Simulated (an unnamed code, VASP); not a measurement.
**Two plane-wave programs on CsW3**

```xyz
4
Lattice="0.0000 3.3571 3.3571 3.3571 0.0000 3.3571 3.3571 3.3571 0.0000" Properties=species:S:1:pos:R:3 pbc="T T T"
Cs    3.3571    3.3571    3.3571
W     1.6785    1.6785    1.6785
W     5.0356    5.0356    5.0356
W     0.0000    0.0000    0.0000
```

Alike in both runs: functional PBE; k mesh 4 × 4 × 4; occupations gaussian, width 0.1 eV; no spin polarisation.

The unnamed code relaxed the structure, and its values are those at the end. VASP's run is a single point on that final structure, the one shown.

|  | VASP | unnamed code |
| --- | --- | --- |
| version | VASP 6.6.1 | unnamed code |
| potentials or method | VASP PAW PBE potentials, release 64 (Cs_sv, W_sv) | scalar-relativistic, plane waves, PAW |
| plane-wave cutoff (eV) | 520 | 420 |
| valence electrons in the cell | 51 | 51 |

```csv
,VASP,unnamed code,unnamed code less VASP
gap on the k mesh at the Fermi level (eV),none,none,-
pressure (GPa),1.7,-0.2,-1.94
```

A gap of «none» marks a metal or a gap that the smearing closes. With one functional, cell and mesh, what is left measures potentials, basis and numerics.

The k mesh is coarse, so the values compare programs but aren't converged. Spin-orbit coupling is off throughout.

How long it took:

- unnamed code: 10 s of wall time on 1 thread of an Arm Neoverse V2, started by `dft run input.yaml --threads 1 --pin off --max-ram 2048MiB --backend cpu --events-out ev --progress --plain --runs-dir out`.

Each run was timed once on a shared host, so it is rough. The unnamed code's time covers its whole relaxation, of 6 steps. The unnamed code was a development build.
